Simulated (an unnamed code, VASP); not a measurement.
## Two plane-wave programs on Al12N11

```
Al N
1.0
     0.00000   -5.74052    0.00000
     4.97144    2.87026    0.00000
     0.00000    0.00000    8.37377
Al N
12 11
Direct
  0.33333 0.33333 0.38717
  0.33333 0.33333 0.86283
  0.66667 0.00000 0.36747
  0.66667 0.00000 0.88253
  0.00000 0.66667 0.36747
  0.00000 0.66667 0.88253
  0.65184 0.65184 0.12500
  0.67119 0.67119 0.62500
  0.01483 0.33333 0.12500
  0.99548 0.33333 0.62500
  0.33333 0.01483 0.12500
  0.33333 0.99548 0.62500
  0.33333 0.33333 0.62500
  0.66667 0.00000 0.12500
  0.66667 0.00000 0.62500
  0.00000 0.66667 0.12500
  0.00000 0.66667 0.62500
  0.66340 0.66340 0.37526
  0.66340 0.66340 0.87474
  0.00326 0.33333 0.37526
  0.00326 0.33333 0.87474
  0.33333 0.00326 0.37526
  0.33333 0.00326 0.87474
```

Change from the starting cell: N vacancy, atoms relaxed.

Alike in both runs: functional PBE; k mesh 6 × 6 × 2; occupations gaussian, width 0.05 eV; no spin polarisation.

The unnamed code relaxed the structure, and its values are those at the end. VASP's run is a single point on that final structure, the one shown.

|  | VASP | unnamed code |
| --- | --- | --- |
| version | VASP 6.6.1 | unnamed code |
| potentials or method | VASP PAW PBE potentials, release 64 (Al, N) | scalar-relativistic, plane waves, PAW |
| plane-wave cutoff (eV) | 520 | 420 |
| valence electrons in the cell | 91 | 91 |

|  | VASP | unnamed code | unnamed code less VASP |
| --- | --- | --- | --- |
| gap on the k mesh at the Fermi level (eV) | none | none | - |
| pressure (GPa) | -0.2 | 0.1 | +0.26 |
| rms of the force components (eV/Å) | 0.005 | 0.002 | -0.0030 |

A gap of «none» marks a metal or a gap that the smearing closes. The unnamed code's warnings: stress scf threshold loose.

The k mesh is coarse, so the values compare programs but aren't converged.

Cost of the runs:

|  | unnamed code | VASP |
| --- | --- | --- |
| wall time | 18 s | not given |
| run on | 4 threads | 1 core |
| processor | Intel Xeon Platinum 8375C (Ice Lake) | Intel Xeon 8259CL |
| launch command | `dft run input.yaml --threads 4 --pin off --max-ram 9216MiB --backend cpu --events-out ev --progress --plain --runs-dir out` | `mpirun -np 1 vasp_std > vasp.out` |

Each run was timed once on a shared host, so it is rough. The unnamed code's time covers its whole relaxation, of 5 steps. The unnamed code was a development build. These times show the scale of the cost.
